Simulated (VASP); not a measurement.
# InGa3P4 (Amm2) in VASP: a series of runs

InGa3P4 is run at these levels: PBE; tasks: single point.

All numbers are computed with VASP 6.6.1; they aren't measurements. Logs are shortened: lines on timing, memory, paths and dates and some standing lists are left out, and cuts for length are marked.

## (1) The cell of the first run

Symmetry: Amm2, No. 38, orthorhombic system. Conventional cell: a = 3.891 Å, b = 7.791 Å, c = 11.027 Å, α = 90.00°, β = 90.00°, γ = 90.00°. Within 3.1 Å of Ga (site symmetry mm2) lie 4 P at 2.35 to 2.39 Å. Ga (site symmetry m) has 4 P at 2.32 to 2.39 Å within 3.1 Å. Within 3.2 Å of In (site symmetry mm2) lie 4 P at 2.46 to 2.48 Å. P (site symmetry mm2) has 4 Ga at 2.39 Å within 3.2 Å. P (site symmetry m) has 3 Ga at 2.35 Å and 1 In at 2.48 Å within 3.1 Å. Within 3.1 Å of P (site symmetry mm2) lie 2 Ga at 2.32 Å and 2 In at 2.46 Å.

## (2) Single point, PBE (20.89 Å³/atom)

Contents of INCAR:

```
PREC     = Accurate       # precision mode
ENCUT    = 520            # plane-wave cutoff, eV
EDIFF    = 1E-6           # SCF threshold, eV
ISMEAR   = 0              # smearing method
SIGMA    = 0.01           # smearing width, eV
LREAL    = F              # projectors in reciprocal space
LASPH    = T              # aspherical terms in the spheres
NELM     = 60             # most SCF steps
ALGO     = Normal         # electronic algorithm
ISIF     = 2              # what is computed and relaxed
LWAVE    = F              # write WAVECAR
LCHARG   = F              # write CHGCAR
GGA      = PE             # functional
NBANDS   = 46             # bands
```

Contents of KPOINTS:

```
regular mesh
0
Gamma
  6 4 4
```

Contents of POSCAR:

```
InGa3P4
1.0
    3.8913466804      0.0000000000      0.0000000000
    0.0000000000      3.8955299515      5.5132995183
    0.0000000000     -3.8955299515      5.5132995183
Ga In P
3 1 4
Direct
    0.0000000000     -0.0003174584     -0.0003174584
    0.5000000000     -0.0000952197      0.5003339615
    0.5000000000      0.5003339615     -0.0000952197
    0.0000000000      0.4994050850      0.4994050850
    0.5000000000      0.1250567402      0.1250567402
    0.0000000000      0.1099787435      0.6299117368
    0.0000000000      0.6299117368      0.1099787435
    0.5000000000      0.6357264111      0.6357264111
```

Potentials or basis: VASP PAW PBE potentials, release 64 (Ga_d, In_d, P).

Started as:

```
$ cat potpaw_PBE.64/Ga_d/POTCAR potpaw_PBE.64/In_d/POTCAR potpaw_PBE.64/P/POTCAR > POTCAR
$ mpirun -np 1 vasp_std > vasp.out
```

OUTCAR:

```text
PREC = Accurate
   ENCUT = 520
   EDIFF = 1E-6
   ISMEAR = 0
   LREAL = F
   LASPH = T
   NELM = 60
   ISIF = 2
   GGA = PE

 ion  position               nearest neighbor table
   1  0.000  1.000  1.000-   6 2.35   7 2.35   5 2.39   5 2.39
   2  0.500  1.000  0.500-   8 2.32   6 2.35   6 2.35   5 2.39
   3  0.500  0.500  1.000-   8 2.32   7 2.35   7 2.35   5 2.39
   4  0.000  0.499  0.499-   8 2.46   8 2.46   6 2.48   7 2.48
   5  0.500  0.125  0.125-   1 2.39   1 2.39   3 2.39   2 2.39
   6  0.000  0.110  0.630-   2 2.35   2 2.35   1 2.35   4 2.48
   7  0.000  0.630  0.110-   3 2.35   3 2.35   1 2.35   4 2.48
   8  0.500  0.636  0.636-   2 2.32   3 2.32   4 2.46   4 2.46

  LATTYP: Found a base centered orthorhombic cell.
 ALAT       =     7.7910599030
 B/A-ratio  =     1.4152886993
 C/A-ratio  =     0.4994630678

  Lattice vectors:

 A1 = (   0.0000000000,   3.8955299515,  -5.5132995183)
 A2 = (   0.0000000000,   3.8955299515,   5.5132995183)
 A3 = (   3.8913466804,   0.0000000000,   0.0000000000)

Analysis of symmetry for initial positions (statically):
=====================================================================
 Subroutine PRICEL returns:
 Original cell was already a primitive cell.

 Routine SETGRP: Setting up the symmetry group for a
 base centered orthorhombic supercell.

 Subroutine GETGRP returns: Found  4 space group operations
 (whereof  4 operations were pure point group operations)
 out of a pool of  8 trial point group operations.

The static configuration has the point symmetry C_2v.

Analysis of symmetry for dynamics (positions and initial velocities):
=====================================================================
 Subroutine PRICEL returns:
 Original cell was already a primitive cell.

 Routine SETGRP: Setting up the symmetry group for a
 base centered orthorhombic supercell.

 Subroutine GETGRP returns: Found  4 space group operations
 (whereof  4 operations were pure point group operations)
 out of a pool of  8 trial point group operations.

The dynamic configuration has the point symmetry C_2v.

 Subroutine INISYM returns: Found  4 space group operations
 (whereof  4 operations are pure point group operations),
 and found     1 'primitive' translations

----------------------------------------------------------------------------------------

                                     Primitive cell

  volume of cell :     167.1506

  direct lattice vectors                    reciprocal lattice vectors
     3.891346680  0.000000000  0.000000000     0.256980445  0.000000000  0.000000000
     0.000000000  3.895529951  5.513299518     0.000000000  0.128352241  0.090689794
     0.000000000 -3.895529951  5.513299518     0.000000000 -0.128352241  0.090689794

  length of vectors
     3.891346680  6.750675906  6.750675906     0.256980445  0.157158953  0.157158953

  position of ions in fractional coordinates (direct lattice)
     0.000000000  0.999682542  0.999682542
     0.500000000  0.999904780  0.500333961
     0.500000000  0.500333961  0.999904780
     0.000000000  0.499405085  0.499405085
     0.500000000  0.125056740  0.125056740
     0.000000000  0.109978744  0.629911737
     0.000000000  0.629911737  0.109978744
     0.500000000  0.635726411  0.635726411

  ion indices of the primitive-cell ions
   primitive index   ion index
                 1           1
                 2           2
                 3           3
                 4           4
                 5           5
                 6           6
                 7           7
                 8           8

----------------------------------------------------------------------------------------

 KPOINTS: regular mesh

Automatic generation of k-mesh.
 Grid dimensions read from file:
 generate k-points for:    6    4    4

 Generating k-lattice:

  Cartesian coordinates                     Fractional coordinates (reciprocal lattice)
     0.042830074  0.000000000  0.000000000     0.166666667  0.000000000  0.000000000
     0.000000000  0.032088060  0.022672449     0.000000000  0.250000000  0.000000000
     0.000000000 -0.032088060  0.022672449     0.000000000  0.000000000  0.250000000

  Length of vectors
     0.042830074  0.039289738  0.039289738

  Shift w.r.t. Gamma in fractional coordinates (k-lattice)
     0.000000000  0.000000000  0.000000000

 Subroutine IBZKPT returns following result:
 ===========================================

 Found     28 irreducible k-points:

 Following reciprocal coordinates:
            Coordinates               Weight
  0.000000  0.000000  0.000000      1.000000
  0.166667  0.000000  0.000000      2.000000
  0.333333  0.000000  0.000000      2.000000
  0.500000  0.000000  0.000000      1.000000
  0.000000  0.250000 -0.000000      4.000000
  0.166667  0.250000 -0.000000      8.000000
[... 16 lines left out ...]
  0.333333 -0.250000  0.250000      4.000000
  0.500000 -0.250000  0.250000      2.000000
 [... further k-points ...]
   k-points           NKPTS =     28   k-points in BZ     NKDIM =     28   number of bands    NBANDS=     46
   number of dos      NEDOS =    301   number of ions     NIONS =      8
   total plane-waves  NPLWV =  75000
   dimension x,y,z NGX =    30 NGY =   50 NGZ =   50
   dimension x,y,z NGXF=    60 NGYF=  100 NGZF=  100
   ions per type =               3   1   4
   NGX,Y,Z   is equivalent  to a cutoff of  12.82, 12.31, 12.31 a.u.
   NGXF,Y,Z  is equivalent  to a cutoff of  25.63, 24.63, 24.63 a.u.
 SYSTEM =  unknown system
   PREC   = accura    normal or accurate (medium, high low for compatibility)
   ISTART =      0    job   : 0-new  1-cont  2-samecut
   ICHARG =      2    charge: 1-file 2-atom 10-const
   ISPIN  =      1    spin polarized calculation?
   LNONCOLLINEAR =      F non collinear calculations
   LSORBIT =      F    spin-orbit coupling
   LASPH  =      T    aspherical Exc in radial PAW
   ENCUT  =  520.0 eV  38.22 Ry    6.18 a.u.   7.24 12.55 12.55*2*pi/ulx,y,z
   NELM   =     60;   NELMIN=  2; NELMDL= -5     # of ELM steps
   EDIFF  = 0.1E-05   stopping-criterion for ELM
   LREAL  =      F    real-space projection
   EDIFFG = 0.1E-04   stopping-criterion for IOM
   NSW    =      0    number of steps for IOM
   IBRION =     -1    ionic relax: 0-MD 1-quasi-New 2-CG
   NFREE  =      0    steps in history (QN), initial steepest desc. (CG)
   ISIF   =      2    stress and relaxation
   ISYM   =      2    0-nonsym 1-usesym 2-fastsym
   POTIM  = 0.5000    time-step for ionic-motion
   TEBEG  =    0.0;   TEEND  =   0.0 temperature during run
   PSTRESS=    0.0 pullay stress
   NELECT =      72.0000    total number of electrons
   NUPDOWN=      -1.0000    fix difference up-down
   EMIN   =  10.00;   EMAX   =-10.00  energy-range for DOS
   EFERMI =   0.00;   METHOD = LEGACY
   ISMEAR =     0;   SIGMA  =   0.01  broadening in eV -4-tet -1-fermi 0-gaus
   EFERMI_NEDOS =   21; number of points for ismear=-14 and -15
   IALGO  =     38    algorithm
   IMIX   =      4    mixing-type and parameters
     AMIX     =   0.40;   BMIX     =  1.00
     AMIX_MAG =   1.60;   BMIX_MAG =  1.00
  volume/ion in A,a.u.               =      20.89       141.00
  Fermi-wavevector in a.u.,A,eV,Ry     =   1.236373  2.336407 20.798126  1.528619
  Thomas-Fermi vector in A             =   2.370985
   LORBIT       =      0    0 simple, 1 ext, 2 COOP (PROOUT), +10 PAW based schemes
   GGA     = PE    functional components
   LHFCALC =     F    Hartree Fock is set to
   AEXX    =    0.0000 exact exchange contribution
   IVDW    =     0    specifies the selected vdW correction
   LEPSILON=     F    determine dielectric tensor
   LRPA    =     F    only Hartree local field effects (RPA)
 non-spin polarized calculation
 Gauss-broadening in eV      SIGMA  =   0.01
  energy-cutoff  :      520.00
  volume of cell :      167.15
 maximum number of plane-waves:      4545
 NGX is ok and might be reduce to    30
   NGX = 15   NGY = 25   NGZ = 25

 number of electron      71.9999992 magnetization

 Free energy of the ion-electron system (eV)
  ---------------------------------------------------
  ext. energy  EPLUGINS =         0.00000000
  ---------------------------------------------------
  free energy    TOTEN  =       -35.40760334 eV

  energy without entropy =      -35.40760334  energy(sigma->0) =      -35.40760334

 E-fermi :   5.3033     XC(G=0):  -9.8044

 val. band max:        5.2003661647   @ k =   0.0000   0.0000   0.0000
 cond. band min:       6.4414623709   @ k =   0.0000   0.0000   0.0000
 fundamental gap:      1.2410962062
 Fermi energy:         5.3033063899

 k-point     1 :       0.0000    0.0000    0.0000
  band No.  band energies     occupation
      1      -9.6294      2.00000
      2      -9.6019      2.00000
      3      -9.5943      2.00000
      4      -9.5275      2.00000
      5      -9.5190      2.00000
      6      -9.5099      2.00000
[... 38 lines left out ...]
     45       9.7121      0.00000
     46       9.8350      0.00000

 k-point     2 :       0.1667    0.0000    0.0000
  band No.  band energies     occupation
      1      -9.6215      2.00000
      2      -9.6032      2.00000
      3      -9.5945      2.00000
      4      -9.5380      2.00000
      5      -9.5133      2.00000
      6      -9.5084      2.00000
[... 38 lines left out ...]
     45       9.4958      0.00000
     46       9.9417      0.00000

 k-point     3 :       0.3333    0.0000    0.0000
  band No.  band energies     occupation
      1      -9.6103      2.00000
      2      -9.6094      2.00000
      3      -9.5950      2.00000
      4      -9.5595      2.00000
      5      -9.5078      2.00000
      6      -9.5054      2.00000
[... 1018 lines left out ...]
     45      10.9530      0.00000
     46      11.0310      0.00000

 k-point    24 :       0.5000   -0.2500    0.2500
  band No.  band energies     occupation
      1      -9.6188      2.00000
      2      -9.6141      2.00000
      3      -9.5920      2.00000
      4      -9.5771      2.00000
      5      -9.5047      2.00000
      6      -9.4976      2.00000
[... 38 lines left out ...]
     45      11.2778      0.00000
     46      11.3602      0.00000

 [... further k-points ...]

------------------------ aborting loop because EDIFF is reached ----------------------------------------

  FORCE on cell =-STRESS in cart. coord.  units (eV):
  Direction    XX          YY          ZZ          XY          YZ          ZX
  --------------------------------------------------------------------------------------
  -------------------------------------------------------------------------------------
  Total        5.2135778      5.2806276      5.2658182      0.0000000      0.0000000      0.0000000
  in kB       49.9733411     50.6160287     50.4740772      0.0000000      0.0000000      0.0000000
  external PRESSURE =      50.3544823 kB  Pullay stress =       0.0000000 kB

 VOLUME and BASIS-vectors are now :
 -----------------------------------------------------------------------------
  energy-cutoff  :      520.00
  volume of cell :      167.15
      direct lattice vectors                 reciprocal lattice vectors
     3.891346680  0.000000000  0.000000000     0.256980445  0.000000000  0.000000000
     0.000000000  3.895529951  5.513299518     0.000000000  0.128352241  0.090689794
     0.000000000 -3.895529951  5.513299518     0.000000000 -0.128352241  0.090689794

 POSITION                                       TOTAL-FORCE (eV/Angst)
 -----------------------------------------------------------------------------------
      0.00000      0.00000     11.02310         0.000000     -0.000000      0.050262
      1.94567      1.94609      8.27127         0.000000      0.080403     -0.000717
      1.94567     -1.94609      8.27127         0.000000     -0.080403     -0.000717
      0.00000      0.00000      5.50674         0.000000     -0.000000     -0.051784
      1.94567      0.00000      1.37895         0.000000     -0.000000      0.002009
      0.00000     -2.02541      4.07924         0.000000     -0.051346     -0.034245
      0.00000      2.02541      4.07924         0.000000      0.051346     -0.034245
      1.94567      0.00000      7.00990         0.000000     -0.000000      0.069437
 -----------------------------------------------------------------------------------
    total drift:                                0.000000     -0.000000     -0.000779

  FREE ENERGIE OF THE ION-ELECTRON SYSTEM (eV)
  ---------------------------------------------------
  free  energy   TOTEN  =       -35.4076033427 eV

  energy  without entropy=      -35.4076033427  energy(sigma->0) =      -35.40760334
```

Wall time 4.1 min (1 thread of Intel Xeon 8481C, shared host); peak memory 0.37 GiB.

Results:

```yaml
Free_energy: -35.4076 eV
Pressure: 5.0 GPa
Largest_force: 0.080 eV/Å
Band_gap_on_the_k_mesh: 1.24 eV
```

Forces on the atoms (eV/Å):
```
Ga   0.000  0.000  0.050
Ga   0.000  0.080 -0.001
Ga   0.000 -0.080 -0.001
In   0.000  0.000 -0.052
P    0.000  0.000  0.002
P    0.000 -0.051 -0.034
P    0.000  0.051 -0.034
P    0.000  0.000  0.069
```

Levels at points of the mesh, in eV from the valence-band top:
```csv
k point,band 32,band 33,band 34,band 35,band 36,band 37,band 38,band 39,band 40,band 41
"(0.00, 0.00, 0.00)",-1.24,-1.06,-0.10,-0.09,0.00,1.24,1.45,1.53,1.71,2.13
"(0.50, 0.00, 0.00)",-3.51,-3.48,-3.29,-1.47,-1.12,2.76,3.38,4.45,4.51,4.64
"(0.00, 0.50, 0.00)",-2.06,-0.92,-0.92,-0.59,-0.49,1.72,2.09,2.17,2.84,4.41
"(0.50, 0.50, 0.00)",-3.10,-2.27,-2.24,-2.06,-1.83,2.12,2.14,2.58,2.66,4.54
"(0.00, 0.50, 0.50)",-1.95,-1.72,-1.55,-1.47,-0.94,2.01,2.10,2.77,3.16,3.46
"(0.50, 0.50, 0.50)",-2.71,-1.42,-1.20,-1.15,-1.00,1.27,1.51,1.55,1.65,1.91
```

Caveat: the cell stands under pressure; spin-orbit coupling is left out, which moves the levels of the heavy elements.

## (3) Single point, PBE (21.56 Å³/atom)

This run uses another cell than the first one, of 21.56 Å³/atom.

Contents of INCAR:

```
SYSTEM = InGa3P4
  PREC = Accurate
  ENCUT = 520
  EDIFF = 1E-6
  ISMEAR = 0
  SIGMA = 0.01
  LREAL = .FALSE.
  LASPH = .TRUE.
  NELM = 60
  ALGO = Normal
  ISIF = 2
  LWAVE = .FALSE.
  LCHARG = .FALSE.
  GGA = PE
  NBANDS = 46
```

Contents of KPOINTS:

```
regular mesh
0
G
  6 4 4
  0 0 0
```

Changes to POSCAR since step 2:

```diff
@@ -2,5 +2,5 @@
 1.0
-    3.8913466804      0.0000000000      0.0000000000
-    0.0000000000      3.8955299515      5.5132995183
-    0.0000000000     -3.8955299515      5.5132995183
+    3.9323112348      0.0000000000      0.0000000000
+    0.0000000000      3.9365385435      5.5713385152
+    0.0000000000     -3.9365385435      5.5713385152
 Ga In P
```

Potentials or basis: VASP PAW PBE potentials, release 64 (Ga_d, In_d, P).

Started as:

```
$ cat potpaw_PBE.64/Ga_d/POTCAR potpaw_PBE.64/In_d/POTCAR potpaw_PBE.64/P/POTCAR > POTCAR
$ mpirun -np 1 vasp_std > vasp.out
```

Run time: 5.5 min. Hardware: 1 thread of Intel Xeon 8481C, shared host; peak memory 0.4 GiB.

The run converged. Its results:

- Free energy: -35.5297 eV
- Pressure: 2.3 GPa
- Largest force: 0.037 eV/Å
- Band gap on the k mesh: 1.07 eV

Forces on the atoms (eV/Å):
```
Ga   0.000  0.000  0.023
Ga   0.000  0.037  0.000
Ga   0.000 -0.037  0.000
In   0.000  0.000 -0.024
P    0.000  0.000  0.001
P    0.000 -0.022 -0.015
P    0.000  0.022 -0.015
P    0.000  0.000  0.030
```

Levels at points of the mesh, in eV from the valence-band top:
```csv
k point,band 33,band 34,band 35,band 36,band 37,band 38,band 39,band 40
"(0.00, 0.00, 0.00)",-1.02,-0.10,-0.09,0.00,1.07,1.37,1.54,1.72
"(0.50, 0.00, 0.00)",-3.34,-3.15,-1.41,-1.07,2.70,3.31,4.45,4.51
"(0.00, 0.50, 0.00)",-0.89,-0.88,-0.57,-0.46,1.62,2.03,2.18,2.81
"(0.50, 0.50, 0.00)",-2.18,-2.15,-1.98,-1.75,2.14,2.15,2.60,2.66
"(0.00, 0.50, 0.50)",-1.64,-1.48,-1.41,-0.90,2.04,2.13,2.72,3.10
"(0.50, 0.50, 0.50)",-1.37,-1.15,-1.10,-0.96,1.24,1.47,1.62,1.67
```

Caveat: spin-orbit coupling is left out, which moves the levels of the heavy elements. A k mesh can miss the band edges.
